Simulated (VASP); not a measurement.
Set up this calculation in VASP 6.6.1, as the native input.

```yaml
Task: single point
Functional: PBE
Dispersion: D3(BJ)
Potentials_or_basis: VASP PAW PBE potentials, release 64 (Fe_sv, O)
Cutoff: 700 eV
k_mesh: 6 × 6 × 6
Occupations: fermi-dirac, width 0.05 eV
Spin: collinear spin, ferromagnetic start
Starting_moments: "[3.5, 0.0] μB"
Hubbard_terms: Fe d U = 6.9 eV, J = 0.9 eV
Dipole_correction: no
LDAUTYPE: 1
Hund's_J: 0.9
Further_INCAR_settings: ALGO = Normal; EDIFF = 1e-06; NBANDS = 22
```

The structure of FeO lies in POSCAR:

```
FeO
1.0
   -0.0031100000      2.1552300000      2.0644500000
    2.2134800000     -0.0482100000      2.1095500000
    2.2189800000      2.2058300000     -0.0537100000
Fe O
1 1
Direct
    0.0023800000      0.9908100000      0.0022500000
    0.5002700000      0.4862600000      0.5066600000
```

The input as run:

INCAR

```
SYSTEM = FeO
  ALGO = Normal
  EDIFF = 1E-6
  ENCUT = 700
  GGA = PE
  GGA_COMPAT = .False.
  ISIF = 2
  ISMEAR = -1
  ISPIN = 2
  IVDW = 12
  LASPH = .True.
  LCHARG = .False.
  LDAU = .True.
  LDAUJ = 0.9 0
  LDAUL = 2 -1
  LDAUPRINT = 1
  LDAUTYPE = 1
  LDAUU = 6.9 0
  LMAXMIX = 4
  LORBIT = 11
  LREAL = .False.
  LWAVE = .False.
  MAGMOM = 3.5 0
  NBANDS = 22
  NELM = 200
  PREC = Accurate
  SIGMA = 0.05
```

KPOINTS

```
k-points
0
Gamma
  6 6 6
  0 0 0
```

Potentials or basis: VASP PAW PBE potentials, release 64 (Fe_sv, O).

The run is started by

```console
$ cat potpaw_PBE.64/Fe_sv/POTCAR potpaw_PBE.64/O/POTCAR > POTCAR
$ mpirun -np 1 vasp_std > vasp.out
```

Results of the run:

* Pressure: -3.8 GPa
* Largest force: 0.120 eV/Å
* Band gap on the k mesh: zero (filled and empty bands overlap)
* Net moment: 4.01 μB per cell
* Site moments: Fe +3.69; O +0.18 μB
* Valence electrons inside the program's atomic spheres: Fe 13.63; O 5.01
* Dispersion energy per atom: -0.193 eV

Caveat: the k points lie up to 0.42 Å⁻¹ apart, too coarse for converged energies and pressures of a metal; three body term missing; a cell with one magnetic atom can't hold antiferromagnetic order, which such compounds often take.

It took 5.1 min on 1 thread of Intel(R) Xeon(R) Platinum 8488C (Sapphire Rapids), with other jobs on the host, peak memory 0.26 GiB.
